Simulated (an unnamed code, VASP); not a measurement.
## SnO2: VASP beside the unnamed code

```
Sn O
1.0
     3.23734    1.86908    4.29084
    -3.23734    1.86908    4.29084
     0.00000   -3.73816    4.29084
Sn O
4 8
Direct
  0.86718 0.86358 0.86358
  0.36719 0.36359 0.86359
  0.36719 0.86359 0.36359
  0.86719 0.36359 0.36359
  0.10000 0.63178 0.63178
  0.59996 0.13179 0.63177
  0.59996 0.63177 0.13179
  0.61182 0.60670 0.60670
  0.09999 0.13179 0.13179
  0.11179 0.10670 0.60671
  0.11179 0.60671 0.10670
  0.61177 0.10669 0.10669
```

Change from the starting cell: mode 20 frozen in at -0.050 Å and mode 26 at -0.069 Å (largest displacements).

Alike in both runs: task single point; functional PBE; dispersion D3(BJ); k mesh 6 × 6 × 6; occupations gaussian, width 0.05 eV; no spin polarisation.

```csv
,VASP,unnamed code
version,VASP 6.6.1,unnamed code
potentials or method,"VASP PAW PBE potentials, release 64 (Sn_d, O)","scalar-relativistic, plane waves, PAW"
plane-wave cutoff (eV),520,520
valence electrons in the cell,104,104
```

The unnamed code gave:

```
gap on the k mesh at the Fermi level (eV)                     : 1.56
least direct gap on the mesh (eV)                             : 1.56
pressure (GPa)                                                : 1.2
traceless stress, the component that is largest in VASP (GPa) : -5.68
rms of the force components (eV/Å)                            : 0.655
```

Problem. What did VASP give for the same quantities?

Solution. gap on the k mesh at the Fermi level (eV): 1.54; least direct gap on the mesh (eV): 1.54; pressure (GPa): 1.9; traceless stress, the component that is largest in VASP (GPa): -5.78; rms of the force components (eV/Å): 0.673.

Atom by atom the forces differ by 0.031 eV/Å (rms over components).

Time and hardware:

|  | VASP | unnamed code |
| --- | --- | --- |
| wall time | not given | 11 s |
| run on | 1 core | 4 threads |
| processor | Intel Xeon 6975P-C (Granite Rapids) | Intel Xeon 6975P-C (Granite Rapids) |
| launch command | `mpirun -np 1 vasp_std > vasp.out` | `dft run input.yaml --threads 4 --pin off --max-ram 8192MiB --backend cpu --events-out ev --progress --plain --runs-dir out` |

Each time is that of a single run on a host shared with other jobs, which can slow it. A run may also have computed things that aren't shown. The unnamed code was a development build. These times show the scale of the cost.
